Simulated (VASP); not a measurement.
# Sc2TiH2Pt2 (P1) in VASP: single point with PBEsol

Aim: the single point of Sc2TiH2Pt2 with PBEsol.

Program: VASP 6.6.1. These are calculated values, not measurements. Logs are shortened: lines on timing, memory, paths and dates and some standing lists are left out, and cuts for length are marked.

### 1 The cell of the first run

The typed cell holds 7 atoms: a = 3.197 Å, b = 3.849 Å, c = 8.088 Å, α = 86.98°, β = 85.57°, γ = 90.72°.

### 2 Single point, PBEsol

INCAR reads:

```
SYSTEM = Sc2TiH2Pt2
PREC = Accurate
ENCUT = 400
EDIFF = 1E-6
ISMEAR = -1
SIGMA = 0.1
LREAL = .False.
LASPH = .True.
NELM = 120
ALGO = Normal
ISIF = 2
LWAVE = .False.
LCHARG = .False.
GGA = PS
NBANDS = 37
GGA_COMPAT = .False.
```

KPOINTS reads:

```
Automatic mesh
0
Gamma
  6 5 3
  0.5 0.5 0
```

POSCAR reads:

```
Sc2TiH2Pt2
1.0
   -3.1940210000     -0.0219070000     -0.1268900000
    0.0263650000      3.8476120000     -0.1043930000
   -0.3056610000      0.2089530000     -8.0794010000
Sc Pt Ti H
2 2 1 2
Direct
    0.4374130000      0.8120400000      0.9128460000
    0.4363420000      0.8033700000      0.5502310000
    0.9253340000      0.3104760000      0.7286560000
    0.9381290000      0.3141410000      0.3635370000
    0.8878370000      0.2840880000      0.1324600000
    0.4087340000      0.0351480000      0.1315060000
    0.4073560000      0.5366040000      0.1316930000
```

Potentials or basis: VASP PAW PBE potentials, release 64 (Sc_sv, Pt, Ti_sv, H).

On the command line:

```console
> cat potpaw_PBE.64/Sc_sv/POTCAR potpaw_PBE.64/Pt/POTCAR potpaw_PBE.64/Ti_sv/POTCAR potpaw_PBE.64/H/POTCAR > POTCAR
> mpirun -np 1 vasp_std > vasp.out
```

OUTCAR:

```text
SYSTEM = Sc2TiH2Pt2
   PREC = Accurate
   ENCUT = 400
   EDIFF = 1E-6
   ISMEAR = -1
   LREAL = .False.
   LASPH = .True.
   NELM = 120
   ISIF = 2
   GGA = PS

 ion  position               nearest neighbor table
   1  0.437  0.812  0.913-   6 2.00   7 2.01   3 2.76   3 2.90   2 2.93   3 2.96   5 3.03   3 3.04
                             5 3.07   5 3.07   5 3.08
   2  0.436  0.803  0.550-   3 2.76   4 2.82   3 2.87   4 2.90   3 2.93   1 2.93   4 2.97   3 2.98
                             4 2.99
   3  0.925  0.310  0.729-   1 2.76   2 2.76   2 2.87   1 2.90   2 2.93   4 2.95   1 2.96   2 2.98
                             1 3.04
   4  0.938  0.314  0.364-   5 1.90   2 2.82   2 2.90   3 2.95   2 2.97   2 2.99
   5  0.888  0.284  0.132-   6 1.80   7 1.83   4 1.90   1 3.03   1 3.07   1 3.07   1 3.08
   6  0.409  0.035  0.132-   5 1.80   1 2.00
   7  0.407  0.537  0.132-   5 1.83   1 2.01

  LATTYP: Found a triclinic cell.
 ALAT       =     3.1966155754
 B/A-ratio  =     1.5748966067
 C/A-ratio  =     2.5301386046
 COS(alpha) =     0.0087815881
 COS(beta)  =     0.0772382343
 COS(gamma) =     0.6446096835

  Lattice vectors:

 A1 = (   3.1940210000,   0.0219070000,   0.1268900000)
 A2 = (   3.2203860000,   3.8695190000,   0.0224970000)
 A3 = (   0.3056610000,  -0.2089530000,   8.0794010000)

Analysis of symmetry for initial positions (statically):
=====================================================================
 Subroutine PRICEL returns:
 Original cell was already a primitive cell.

 Routine SETGRP: Setting up the symmetry group for a
 triclinic supercell.

 Subroutine GETGRP returns: Found  1 space group operations
 (whereof  1 operations were pure point group operations)
 out of a pool of  2 trial point group operations.

The static configuration has the point symmetry C_1 .

Analysis of symmetry for dynamics (positions and initial velocities):
=====================================================================
 Subroutine PRICEL returns:
 Original cell was already a primitive cell.

 Routine SETGRP: Setting up the symmetry group for a
 triclinic supercell.

 Subroutine GETGRP returns: Found  1 space group operations
 (whereof  1 operations were pure point group operations)
 out of a pool of  2 trial point group operations.

The dynamic configuration has the point symmetry C_1 .

 Subroutine INISYM returns: Found  1 space group operations
 (whereof  1 operations are pure point group operations),
 and found     1 'primitive' translations

----------------------------------------------------------------------------------------

                                     Primitive cell

  volume of cell :      99.0656

  direct lattice vectors                    reciprocal lattice vectors
    -3.194021000 -0.021907000 -0.126890000    -0.313575772  0.002472323  0.011927182
     0.026365000  3.847612000 -0.104393000    -0.002054289  0.260100163  0.006804542
    -0.305661000  0.208953000 -8.079401000     0.004951367 -0.003399553 -0.124046793

  length of vectors
     3.196615575  3.849118226  8.087880472     0.313812261  0.260197265  0.124192109

  position of ions in fractional coordinates (direct lattice)
     0.437413000  0.812040000  0.912846000
     0.436342000  0.803370000  0.550231000
     0.925334000  0.310476000  0.728656000
     0.938129000  0.314141000  0.363537000
     0.887837000  0.284088000  0.132460000
     0.408734000  0.035148000  0.131506000
     0.407356000  0.536604000  0.131693000

  ion indices of the primitive-cell ions
   primitive index   ion index
                 1           1
                 2           2
                 3           3
                 4           4
                 5           5
                 6           6
                 7           7

----------------------------------------------------------------------------------------

 KPOINTS: Automatic mesh

Automatic generation of k-mesh.
 Grid dimensions read from file:
 generate k-points for:    6    5    3

 Generating k-lattice:

  Cartesian coordinates                     Fractional coordinates (reciprocal lattice)
    -0.052262629  0.000412054  0.001987864     0.166666667 -0.000000000  0.000000000
    -0.000410858  0.052020033  0.001360908     0.000000000  0.200000000  0.000000000
     0.001650456 -0.001133184 -0.041348931     0.000000000  0.000000000  0.333333333

  Length of vectors
     0.052302043  0.052039453  0.041397370

  Shift w.r.t. Gamma in fractional coordinates (k-lattice)
     0.500000000  0.500000000  0.000000000

 Subroutine IBZKPT returns following result:
 ===========================================

 Found     45 irreducible k-points:

 Following reciprocal coordinates:
            Coordinates               Weight
  0.083333  0.100000  0.000000      2.000000
  0.250000  0.100000  0.000000      2.000000
  0.416667  0.100000 -0.000000      2.000000
 -0.416667  0.100000 -0.000000      2.000000
 -0.250000  0.100000  0.000000      2.000000
 -0.083333  0.100000  0.000000      2.000000
[... 16 lines left out ...]
  0.250000  0.300000  0.333333      2.000000
  0.416667  0.300000  0.333333      2.000000
 [... further k-points ...]
   k-points           NKPTS =     45   k-points in BZ     NKDIM =     45   number of bands    NBANDS=     37
   number of dos      NEDOS =    301   number of ions     NIONS =      7
   total plane-waves  NPLWV =  36288
   dimension x,y,z NGX =    24 NGY =   28 NGZ =   54
   dimension x,y,z NGXF=    48 NGYF=   56 NGZF=  108
   ions per type =               2   2   1   2
   NGX,Y,Z   is equivalent  to a cutoff of  12.48, 12.09, 11.10 a.u.
   NGXF,Y,Z  is equivalent  to a cutoff of  24.96, 24.19, 22.20 a.u.
 SYSTEM =  Sc2TiH2Pt2
   PREC   = accura    normal or accurate (medium, high low for compatibility)
   ISTART =      0    job   : 0-new  1-cont  2-samecut
   ICHARG =      2    charge: 1-file 2-atom 10-const
   ISPIN  =      1    spin polarized calculation?
   LNONCOLLINEAR =      F non collinear calculations
   LSORBIT =      F    spin-orbit coupling
   LASPH  =      T    aspherical Exc in radial PAW
   ENCUT  =  400.0 eV  29.40 Ry    5.42 a.u.   5.21  6.28 13.19*2*pi/ulx,y,z
   NELM   =    120;   NELMIN=  2; NELMDL= -5     # of ELM steps
   EDIFF  = 0.1E-05   stopping-criterion for ELM
   LREAL  =      F    real-space projection
   EDIFFG = 0.1E-04   stopping-criterion for IOM
   NSW    =      0    number of steps for IOM
   IBRION =     -1    ionic relax: 0-MD 1-quasi-New 2-CG
   NFREE  =      0    steps in history (QN), initial steepest desc. (CG)
   ISIF   =      2    stress and relaxation
   ISYM   =      2    0-nonsym 1-usesym 2-fastsym
   POTIM  = 0.5000    time-step for ionic-motion
   TEBEG  =    0.0;   TEEND  =   0.0 temperature during run
   PSTRESS=    0.0 pullay stress
   NELECT =      56.0000    total number of electrons
   NUPDOWN=      -1.0000    fix difference up-down
   EMIN   =  10.00;   EMAX   =-10.00  energy-range for DOS
   EFERMI =   0.00;   METHOD = LEGACY
   ISMEAR =    -1;   SIGMA  =   0.10  broadening in eV -4-tet -1-fermi 0-gaus
   EFERMI_NEDOS =   21; number of points for ismear=-14 and -15
   IALGO  =     38    algorithm
   IMIX   =      4    mixing-type and parameters
     AMIX     =   0.40;   BMIX     =  1.00
     AMIX_MAG =   1.60;   BMIX_MAG =  1.00
  volume/ion in A,a.u.               =      14.15        95.50
  Fermi-wavevector in a.u.,A,eV,Ry     =   1.353619  2.557969 24.929747  1.832285
  Thomas-Fermi vector in A             =   2.480859
   LORBIT       =      0    0 simple, 1 ext, 2 COOP (PROOUT), +10 PAW based schemes
   GGA     = PS    functional components
   LHFCALC =     F    Hartree Fock is set to
   AEXX    =    0.0000 exact exchange contribution
   IVDW    =     0    specifies the selected vdW correction
   LEPSILON=     F    determine dielectric tensor
   LRPA    =     F    only Hartree local field effects (RPA)
 non-spin polarized calculation
  energy-cutoff  :      400.00
  volume of cell :       99.07
 maximum number of plane-waves:      1813
 NGX is ok and might be reduce to    24
   NGX = 11   NGY = 13   NGZ = 27

 number of electron      56.0000013 magnetization

 Free energy of the ion-electron system (eV)
  ---------------------------------------------------
  ext. energy  EPLUGINS =         0.00000000
  ---------------------------------------------------
  free energy    TOTEN  =       -43.46132484 eV

  energy without entropy =      -43.29126440  energy(sigma->0) =      -43.37629462

 E-fermi :   6.8118     XC(G=0): -11.5071

 val. band max:        6.8084592294   @ k =  -0.4167   0.3000   0.0000
 cond. band min:       6.8143209802   @ k =  -0.2500   0.1000   0.3333
 fundamental gap:      0.0058617508
 Fermi energy:         6.8118238440

 k-point     1 :       0.0833    0.1000    0.0000
  band No.  band energies     occupation
      1     -49.7922      2.00000
      2     -42.7243      2.00000
      3     -42.2720      2.00000
      4     -26.6296      2.00000
      5     -26.1141      2.00000
      6     -26.0595      2.00000
[... 29 lines left out ...]
     36       8.9851      0.00000
     37       9.8109      0.00000

 k-point     2 :       0.2500    0.1000    0.0000
  band No.  band energies     occupation
      1     -49.7853      2.00000
      2     -42.7127      2.00000
      3     -42.2605      2.00000
      4     -26.6248      2.00000
      5     -26.1493      2.00000
      6     -26.0994      2.00000
[... 29 lines left out ...]
     36       9.2502      0.00000
     37       9.8620      0.00000

 k-point     3 :       0.4167    0.1000   -0.0000
  band No.  band energies     occupation
      1     -49.7782      2.00000
      2     -42.7011      2.00000
      3     -42.2489      2.00000
      4     -26.6208      2.00000
      5     -26.2338      2.00000
      6     -26.0878      2.00000
[... 29 lines left out ...]
     36       9.7607      0.00000
     37      10.0240      0.00000
[... 761 lines left out ...]
 k-point    23 :       0.2500    0.3000    0.3333
  band No.  band energies     occupation
      1     -49.7847      2.00000
      2     -42.7113      2.00000
      3     -42.2591      2.00000
      4     -26.6243      2.00000
      5     -26.1483      2.00000
      6     -26.1109      2.00000
[... 29 lines left out ...]
     36       9.6582      0.00000
     37       9.7706      0.00000

 k-point    24 :       0.4167    0.3000    0.3333
  band No.  band energies     occupation
      1     -49.7778      2.00000
      2     -42.7000      2.00000
      3     -42.2477      2.00000
      4     -26.6196      2.00000
      5     -26.2322      2.00000
      6     -26.0994      2.00000
[... 29 lines left out ...]
     36      10.2272      0.00000
     37      10.2937      0.00000

 [... further k-points ...]

------------------------ aborting loop because EDIFF is reached ----------------------------------------

  FORCE on cell =-STRESS in cart. coord.  units (eV):
  Direction    XX          YY          ZZ          XY          YZ          ZX
  --------------------------------------------------------------------------------------
  -------------------------------------------------------------------------------------
  Total       -1.8924411     -2.4147513     23.1151030     -1.0220019     -1.3738928      1.3914566
  in kB      -30.6062316    -39.0534950    373.8379023    -16.5287200    -22.2198104     22.5038676
  external PRESSURE =     101.3927252 kB  Pullay stress =       0.0000000 kB

 VOLUME and BASIS-vectors are now :
 -----------------------------------------------------------------------------
  energy-cutoff  :      400.00
  volume of cell :       99.07
      direct lattice vectors                 reciprocal lattice vectors
    -3.194021000 -0.021907000 -0.126890000    -0.313575772  0.002472323  0.011927182
     0.026365000  3.847612000 -0.104393000    -0.002054289  0.260100163  0.006804542
    -0.305661000  0.208953000 -8.079401000     0.004951367 -0.003399553 -0.124046793

 POSITION                                       TOTAL-FORCE (eV/Angst)
 -----------------------------------------------------------------------------------
     -1.65472      3.30557     -7.51552         0.045464     -0.105945     -0.265800
     -1.54069      3.19647     -4.58477         0.124058      0.072771      0.962348
     -3.17007      1.32657     -6.03693        -0.040156     -0.018544     -0.424556
     -3.09924      1.26410     -3.08899        -1.395820      1.002740    -12.399443
     -2.86877      1.10129     -1.21251         0.629510     -0.887337     11.207295
     -1.34477      0.15376     -1.11802         0.449038     -0.470948      0.408525
     -1.32721      2.08324     -1.17171         0.187906      0.407264      0.511631
 -----------------------------------------------------------------------------------
    total drift:                                0.000133      0.000050     -0.000868

  FREE ENERGIE OF THE ION-ELECTRON SYSTEM (eV)
  ---------------------------------------------------
  free  energy   TOTEN  =       -43.4613248390 eV

  energy  without entropy=      -43.2912643992  energy(sigma->0) =      -43.37629462
```

Run time: 2.7 min. Hardware: 1 thread of AMD EPYC (Zen 3), shared host; peak memory 0.23 GiB.

What came out:

```yaml
Free_energy: -43.4613 eV
Pressure: 10.1 GPa
Largest_force: 12.518 eV/Å
Band_gap_on_the_k_mesh: zero (bands 28 and 29 overlap by 0.44 eV)
```

Forces on the atoms (eV/Å):
```
Sc    0.045  -0.106  -0.266
Sc    0.124   0.073   0.962
Pt   -0.040  -0.019  -0.425
Pt   -1.396   1.003 -12.399
Ti    0.630  -0.887  11.207
H     0.449  -0.471   0.409
H     0.188   0.407   0.512
```

Levels at points of the mesh, in eV from the Fermi level:
| k point | band 26 | band 27 | band 28 | band 29 | band 30 | band 31 |
| --- | --- | --- | --- | --- | --- | --- |
| (0.08, 0.10, 0.00) | -1.81 | -1.02 | -0.35 | 0.73 | 0.95 | 0.99 |

Caveat: atoms lie so close that the PAW spheres overlap strongly, which falsifies energies and pressures; the stress differs along the axes, from -4 to 37 GPa; the PAW data sets were made with another functional, which shifts forces and pressure a little; spin-orbit coupling is left out, which moves the levels of the heavy elements.
